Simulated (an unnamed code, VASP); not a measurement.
**As in VASP and in the unnamed code**

The input INCAR:

```
  PREC = Accurate
  ENCUT = 520
  EDIFF = 1E-6
  ISMEAR = -1
  SIGMA = 0.1
  LREAL = F
  LASPH = T
  NELM = 80
  ALGO = Normal
  ISIF = 2
  LWAVE = F
  LCHARG = F
  GGA = CA
  NBANDS = 8
```

Contents of KPOINTS:

```
Automatic mesh
0
Gamma
  15 15 15
```

File POSCAR:

```
As
1.0
    0.0000000000      2.0285235081      2.0285235081
    2.0285235081      0.0000000000      2.0285235081
    2.0285235081      2.0285235081      0.0000000000
As
1
Direct
    0.0000000000      0.0000000000      0.0000000000
```

Input for the unnamed code:

```yaml
crystal:
  lattice:
    - [0.0, 2.0285235081, 2.0285235081]
    - [2.0285235081, 0.0, 2.0285235081]
    - [2.0285235081, 2.0285235081, 0.0]
  atoms:
    - { symbol: As, position: [0.0, 0.0, 0.0] }
hamiltonian:
  xc: lda
  pseudopotentials:
    kind: paw
    paw:
      As: "pseudopotentials/As.paw"
basis:
  ecutwfc: 420
  fft_grid_basis: typed
kpoints:
  mp_grid: { grid: [15, 15, 15], shift: [0, 0, 0] }
magnetization:
  spin_polarized: false
scf:
  occupations: { method: fermi_dirac, width: 0.1 }
  lower_state_search: "off"
output:
  stress: true
```

Alike in both runs: task single point; functional LDA; k mesh 15 × 15 × 15; occupations fermi-dirac, width 0.1 eV; no spin polarisation.

|  | VASP | unnamed code |
| --- | --- | --- |
| version | VASP 6.6.1 | unnamed code |
| potentials or method | VASP PAW LDA potentials, release 64 (As), cutoff 520 eV | plane waves (420 eV) with PAW, scalar-relativistic |
| valence electrons in the cell | 5 | 15 |

```csv
,VASP,unnamed code,unnamed code less VASP
pressure (GPa),9.8,9.3,-0.46
```

LDA's correlation is that of Perdew and Zunger in VASP and of Perdew and Wang (1992) in the unnamed code. VASP's potentials hold 5 valence electrons a cell and the unnamed code's 15, so a difference there can come from the potentials and not from the codes.

Cost of the runs:

|  | VASP | unnamed code |
| --- | --- | --- |
| wall time | not given | 0.8 s |
| run on | 1 core | 2 threads |
| processor | Intel Xeon 8259CL | Arm Neoverse V1 |
| launch command | `mpirun -np 1 vasp_std > vasp.out` | not recorded |

Each time is that of a single run on a host shared with other jobs, which can slow it. A run may also have computed things that aren't shown. The unnamed code was a development build. These times show the scale of the cost.
